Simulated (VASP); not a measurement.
Write the native input for VASP 6.6.1 that does the following.

| Item | Value |
| --- | --- |
| Task | single point |
| Functional | LDA |
| Potentials or basis | VASP PAW LDA potentials, release 64 (Mg, S) |
| Cutoff | 600 eV |
| k mesh | 6 × 6 × 6 |
| Occupations | gaussian, width 0.1 eV |
| Spin | no spin polarisation |
| Dipole correction | no |
| Further INCAR settings | ALGO = Normal; EDIFF = 1e-06; NBANDS = 11 |

The structure of MgS lies in POSCAR:

```
MgS
1.0
    0.0000000000      2.5950000000      2.5950000000
    2.5950000000      0.0000000000      2.5950000000
    2.5950000000      2.5950000000      0.0000000000
Mg S
1 1
Direct
    0.0000000000      0.0000000000      0.0000000000
    0.5000000000      0.5000000000      0.5000000000
```

The input as run:

INCAR

```
SYSTEM = MgS
  PREC = Accurate
  ENCUT = 600
  EDIFF = 1E-6
  ISMEAR = 0
  SIGMA = 0.1
  LREAL = .False.
  LASPH = .True.
  NELM = 120
  ALGO = Normal
  ISIF = 2
  LWAVE = .False.
  LCHARG = .False.
  GGA = CA
  NBANDS = 11
  GGA_COMPAT = .False.
```

KPOINTS

```
regular mesh
0
Gamma
  6 6 6
  0 0 0
```

Potentials or basis: VASP PAW LDA potentials, release 64 (Mg, S).

Command:

```sh
$ cat potpaw_LDA.64/Mg/POTCAR potpaw_LDA.64/S/POTCAR > POTCAR
$ mpirun -np 1 vasp_std > vasp.out
```

Results of the run:

The pressure is -3.3 GPa. The band gap on the k mesh is 2.57 eV (least direct gap 3.55 eV).

Caveat: the cell stands under tension.

Run time: 7.2 s on 1 thread of Intel Xeon 8481C (shared host), peak memory 0.15 GiB.
